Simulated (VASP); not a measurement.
# MoS2 in VASP: single point with LDA

Aim: the single point of MoS2 with LDA.

Everything below comes from runs of VASP 6.6.1. Logs are shortened: lines on timing, memory, paths and dates and some standing lists are left out, and cuts for length are marked.

### 1 The cell of the first run

The cell holds a sheet with vacuum, 3 atoms: a = 3.120 Å, b = 3.120 Å, c = 30.040 Å, α = 90.00°, β = 90.00°, γ = 120.00°.

### 2 Single point, LDA

Input file INCAR:

```
SYSTEM = MoS2
ALGO = Normal ; DIPOL = 0.5 0.5 0.285
EDIFF = 1E-6 ; ENCUT = 400
GGA = CA ; GGA_COMPAT = .False.
IDIPOL = 3 ; ISIF = 2
ISMEAR = 0 ; LASPH = .True.
LCHARG = .False. ; LDIPOL = .True.
LREAL = .False. ; LWAVE = .False.
NBANDS = 20 ; NELM = 120
NELMDL = -8 ; PREC = Accurate
SIGMA = 0.03
```

Input file KPOINTS:

```
k-points
0
Gamma
  12 12 1
  0 0 0
```

Input file POSCAR:

```
MoS2
1.0
    3.1200736646      0.0000000000      0.0000000000
   -1.5600368323      2.7020630552      0.0000000000
    0.0000000000      0.0000000000     30.0399999981
S Mo
2 1
Direct
    0.6666666667      0.3333333333      0.2332572953
    0.6666666667      0.3333333333      0.3366494957
    0.3333333333      0.6666666667      0.2849533955
```

Potentials or basis: VASP PAW LDA potentials, release 64 (S, Mo_sv).

Command:

```console
$ cat potpaw_LDA.64/S/POTCAR potpaw_LDA.64/Mo_sv/POTCAR > POTCAR
$ mpirun -np 1 vasp_std > vasp.out
```

OUTCAR:

```text
SYSTEM = MoS2
   EDIFF = 1E-6
   ENCUT = 400
   GGA = CA
   ISIF = 2
   ISMEAR = 0
   LASPH = .True.
   LREAL = .False.
   NELM = 120
   NELMDL = -8
   PREC = Accurate

 ion  position               nearest neighbor table
   1  0.667  0.333  0.233-   3 2.38   3 2.38   3 2.38
   2  0.667  0.333  0.337-   3 2.38   3 2.38   3 2.38
   3  0.333  0.667  0.285-   1 2.38   2 2.38   1 2.38   2 2.38   1 2.38   2 2.38

  LATTYP: Found a hexagonal cell.
 ALAT       =     3.1200736646
 C/A-ratio  =     9.6279778067

  Lattice vectors:

 A1 = (   3.1200736646,   0.0000000000,   0.0000000000)
 A2 = (  -1.5600368323,   2.7020630552,   0.0000000000)
 A3 = (   0.0000000000,   0.0000000000,  30.0399999981)

Analysis of symmetry for initial positions (statically):
=====================================================================
 Subroutine PRICEL returns:
 Original cell was already a primitive cell.

 Routine SETGRP: Setting up the symmetry group for a
 hexagonal supercell.

 Subroutine GETGRP returns: Found 12 space group operations
 (whereof  6 operations were pure point group operations)
 out of a pool of 24 trial point group operations.

The static configuration has the point symmetry C_3v.
 The point group associated with its full space group is D_3h.

Analysis of symmetry for dynamics (positions and initial velocities):
=====================================================================
 Subroutine PRICEL returns:
 Original cell was already a primitive cell.

 Routine SETGRP: Setting up the symmetry group for a
 hexagonal supercell.

 Subroutine GETGRP returns: Found 12 space group operations
 (whereof  6 operations were pure point group operations)
 out of a pool of 24 trial point group operations.

The dynamic configuration has the point symmetry C_3v.
 The point group associated with its full space group is D_3h.

 Subroutine INISYM returns: Found 12 space group operations
 (whereof  6 operations are pure point group operations),
 and found     1 'primitive' translations

----------------------------------------------------------------------------------------

                                     Primitive cell

  volume of cell :     253.2563

  direct lattice vectors                    reciprocal lattice vectors
     3.120073665  0.000000000  0.000000000     0.320505253  0.185043794  0.000000000
    -1.560036832  2.702063055  0.000000000     0.000000000  0.370087588  0.000000000
     0.000000000  0.000000000 30.039999998     0.000000000  0.000000000  0.033288948

  length of vectors
     3.120073665  3.120073665 30.039999998     0.370087588  0.370087588  0.033288948

  position of ions in fractional coordinates (direct lattice)
     0.666666667  0.333333333  0.233257295
     0.666666667  0.333333333  0.336649496
     0.333333333  0.666666667  0.284953395

  ion indices of the primitive-cell ions
   primitive index   ion index
                 1           1
                 2           2
                 3           3

----------------------------------------------------------------------------------------

 KPOINTS: k-points

Automatic generation of k-mesh.
 Grid dimensions read from file:
 generate k-points for:   12   12    1

 Generating k-lattice:

  Cartesian coordinates                     Fractional coordinates (reciprocal lattice)
     0.026708771  0.015420316  0.000000000     0.083333333  0.000000000  0.000000000
     0.000000000  0.030840632  0.000000000     0.000000000  0.083333333  0.000000000
     0.000000000  0.000000000  0.033288948     0.000000000  0.000000000  1.000000000

  Length of vectors
     0.030840632  0.030840632  0.033288948

  Shift w.r.t. Gamma in fractional coordinates (k-lattice)
     0.000000000  0.000000000  0.000000000

 Subroutine IBZKPT returns following result:
 ===========================================

 Found     19 irreducible k-points:

 Following reciprocal coordinates:
            Coordinates               Weight
  0.000000  0.000000  0.000000      1.000000
  0.083333 -0.000000  0.000000      6.000000
  0.166667  0.000000  0.000000      6.000000
  0.250000 -0.000000  0.000000      6.000000
  0.333333 -0.000000  0.000000      6.000000
  0.416667  0.000000  0.000000      6.000000
[... 11 lines left out ...]
  0.333333  0.250000  0.000000     12.000000
  0.333333  0.333333  0.000000      2.000000
   k-points           NKPTS =     19   k-points in BZ     NKDIM =     19   number of bands    NBANDS=     20
   number of dos      NEDOS =    301   number of ions     NIONS =      3
   total plane-waves  NPLWV =  78400
   dimension x,y,z NGX =    20 NGY =   20 NGZ =  196
   dimension x,y,z NGXF=    40 NGYF=   40 NGZF=  392
   ions per type =               2   1
   NGX,Y,Z   is equivalent  to a cutoff of  10.66, 10.66, 10.85 a.u.
   NGXF,Y,Z  is equivalent  to a cutoff of  21.31, 21.31, 21.69 a.u.
 SYSTEM =  MoS2
   PREC   = accura    normal or accurate (medium, high low for compatibility)
   ISTART =      0    job   : 0-new  1-cont  2-samecut
   ICHARG =      2    charge: 1-file 2-atom 10-const
   ISPIN  =      1    spin polarized calculation?
   LNONCOLLINEAR =      F non collinear calculations
   LSORBIT =      F    spin-orbit coupling
   LASPH  =      T    aspherical Exc in radial PAW
   ENCUT  =  400.0 eV  29.40 Ry    5.42 a.u.   5.09  5.09 48.99*2*pi/ulx,y,z
   NELM   =    120;   NELMIN=  2; NELMDL= -8     # of ELM steps
   EDIFF  = 0.1E-05   stopping-criterion for ELM
   LREAL  =      F    real-space projection
[... 7 lines left out ...]
   TEBEG  =    0.0;   TEEND  =   0.0 temperature during run
   PSTRESS=    0.0 pullay stress
   NELECT =      26.0000    total number of electrons
   NUPDOWN=      -1.0000    fix difference up-down
   EMIN   =  10.00;   EMAX   =-10.00  energy-range for DOS
   EFERMI =   0.00;   METHOD = LEGACY
   ISMEAR =     0;   SIGMA  =   0.03  broadening in eV -4-tet -1-fermi 0-gaus
   EFERMI_NEDOS =   21; number of points for ismear=-14 and -15
   IALGO  =     38    algorithm
   IMIX   =      4    mixing-type and parameters
     AMIX     =   0.40;   BMIX     =  1.00
     AMIX_MAG =   1.60;   BMIX_MAG =  1.00
  volume/ion in A,a.u.               =      84.42       569.69
  Fermi-wavevector in a.u.,A,eV,Ry     =   0.766559  1.448587  7.994966  0.587613
  Thomas-Fermi vector in A             =   1.866925
   LORBIT       =      0    0 simple, 1 ext, 2 COOP (PROOUT), +10 PAW based schemes
   GGA     = CA    functional components
   LHFCALC =     F    Hartree Fock is set to
   AEXX    =    0.0000 exact exchange contribution
   IVDW    =     0    specifies the selected vdW correction
   LEPSILON=     F    determine dielectric tensor
   LRPA    =     F    only Hartree local field effects (RPA)
 non-spin polarized calculation
 Gauss-broadening in eV      SIGMA  =   0.03
  energy-cutoff  :      400.00
  volume of cell :      253.26
 maximum number of plane-waves:      4641
   NGX = 11   NGY = 11   NGZ = 97

 dipolmoment           0.000000      0.000000     -0.000007 electrons x Angstroem

 number of electron      26.0000001 magnetization

 dipolmoment           0.000000      0.000000      0.000005 electrons x Angstroem

 Free energy of the ion-electron system (eV)
  ---------------------------------------------------
  ext. energy  EPLUGINS =         0.00000000
  ---------------------------------------------------
  free energy    TOTEN  =       -24.36509318 eV

  energy without entropy =      -24.36509318  energy(sigma->0) =      -24.36509318

 E-fermi :  -3.3118     XC(G=0):  -2.6640

 val. band max:       -3.4460349463   @ k =   0.3333   0.3333   0.0000
 cond. band min:      -1.5770155456   @ k =   0.3333   0.3333   0.0000
 fundamental gap:      1.8690194007
 Fermi energy:        -3.3118341451

 k-point     1 :       0.0000    0.0000    0.0000
  band No.  band energies     occupation
      1     -63.8479      2.00000
      2     -38.2473      2.00000
      3     -37.9501      2.00000
      4     -37.9501      2.00000
      5     -17.6856      2.00000
      6     -16.2896      2.00000
[... 12 lines left out ...]
     19       2.3193      0.00000
     20       2.7489      0.00000

 k-point     2 :       0.0833   -0.0000    0.0000
  band No.  band energies     occupation
      1     -63.8446      2.00000
      2     -38.2409      2.00000
      3     -37.9824      2.00000
      4     -37.9574      2.00000
      5     -17.5724      2.00000
      6     -16.2444      2.00000
[... 12 lines left out ...]
     19       2.4598      0.00000
     20       2.9018      0.00000

 k-point     3 :       0.1667    0.0000    0.0000
  band No.  band energies     occupation
      1     -63.8353      2.00000
      2     -38.2233      2.00000
      3     -38.0703      2.00000
      4     -37.9773      2.00000
      5     -17.2500      2.00000
      6     -16.1159      2.00000
[... 12 lines left out ...]
     19       2.8680      0.00000
     20       3.3315      0.00000

 k-point     4 :       0.2500   -0.0000    0.0000
  band No.  band energies     occupation
      1     -63.8226      2.00000
      2     -38.1991      2.00000
      3     -38.1887      2.00000
      4     -38.0043      2.00000
      5     -16.7710      2.00000
      6     -15.9266      2.00000
[... 12 lines left out ...]
     19       3.4914      0.00000
     20       4.0331      0.00000

 k-point     5 :       0.3333   -0.0000    0.0000
  band No.  band energies     occupation
      1     -63.8099      2.00000
      2     -38.3049      2.00000
      3     -38.1749      2.00000
      4     -38.0312      2.00000
      5     -16.2289      2.00000
      6     -15.7177      2.00000
[... 12 lines left out ...]
     19       4.0984      0.00000
     20       4.6055      0.00000
[... 238 lines left out ...]
      6     -15.3966      2.00000
[... 12 lines left out ...]
     19       5.7930      0.00000
     20       5.8696      0.00000

 k-point    17 :       0.2500    0.2500    0.0000
  band No.  band energies     occupation
      1     -63.7971      2.00000
      2     -38.3331      2.00000
      3     -38.1507      2.00000
      4     -38.1481      2.00000
      5     -15.6180      2.00000
      6     -15.4531      2.00000
[... 12 lines left out ...]
     19       5.0704      0.00000
     20       5.3035      0.00000

 k-point    18 :       0.3333    0.2500    0.0000
  band No.  band energies     occupation
      1     -63.7924      2.00000
      2     -38.3388      2.00000
      3     -38.1949      2.00000
      4     -38.1418      2.00000
      5     -15.3671      2.00000
      6     -15.3431      2.00000
[... 12 lines left out ...]
     19       4.8791      0.00000
     20       5.8814      0.00000

 k-point    19 :       0.3333    0.3333    0.0000
  band No.  band energies     occupation
      1     -63.7907      2.00000
      2     -38.3037      2.00000
      3     -38.2499      2.00000
      4     -38.1386      2.00000
      5     -15.2959      2.00000
      6     -15.2764      2.00000
[... 12 lines left out ...]
     19       4.1682      0.00000
     20       6.1495      0.00000

------------------------ aborting loop because EDIFF is reached ----------------------------------------

 vacuum level on the upper side and lower side of the slab       (xc-potential included)        -0.007        -0.008

  FORCE on cell =-STRESS in cart. coord.  units (eV):
  Direction    XX          YY          ZZ          XY          YZ          ZX
  --------------------------------------------------------------------------------------
  -------------------------------------------------------------------------------------
  Total       -0.0276525     -0.0276525     -0.0536483      0.0000000      0.0000000      0.0000000
  in kB       -0.1749385     -0.1749385     -0.3393957      0.0000000      0.0000000      0.0000000
  external PRESSURE =      -0.2297576 kB  Pullay stress =       0.0000000 kB

 VOLUME and BASIS-vectors are now :
 -----------------------------------------------------------------------------
  energy-cutoff  :      400.00
  volume of cell :      253.26
      direct lattice vectors                 reciprocal lattice vectors
     3.120073665  0.000000000  0.000000000     0.320505253  0.185043794  0.000000000
    -1.560036832  2.702063055  0.000000000     0.000000000  0.370087588  0.000000000
     0.000000000  0.000000000 30.039999998     0.000000000  0.000000000  0.033288948

 POSITION                                       TOTAL-FORCE (eV/Angst)
 -----------------------------------------------------------------------------------
      1.56004      0.90069      7.00705        -0.000000     -0.000000     -0.013567
      1.56004      0.90069     10.11295         0.000000     -0.000000      0.013567
     -0.00000      1.80138      8.56000        -0.000000      0.000000      0.000000
 -----------------------------------------------------------------------------------
    total drift:                                0.000001     -0.000000      0.000067

  FREE ENERGIE OF THE ION-ELECTRON SYSTEM (eV)
  ---------------------------------------------------
  free  energy   TOTEN  =       -24.3650931826 eV

  energy  without entropy=      -24.3650931826  energy(sigma->0) =      -24.36509318

 vacuum level on the upper side and lower side of the slab         2.699         2.699
```

Run time: 2.7 min. Hardware: 1 thread of Intel Xeon 8481C, shared host; peak memory 0.24 GiB.

Results:

```yaml
Free_energy: -24.3651 eV
Largest_force: 0.014 eV/Å
Band_gap_on_the_k_mesh: 1.87 eV
```

Forces in eV/Å, atoms in the order of the input:
```
S    0.000  0.000 -0.014
S    0.000  0.000  0.014
Mo   0.000  0.000  0.000
```
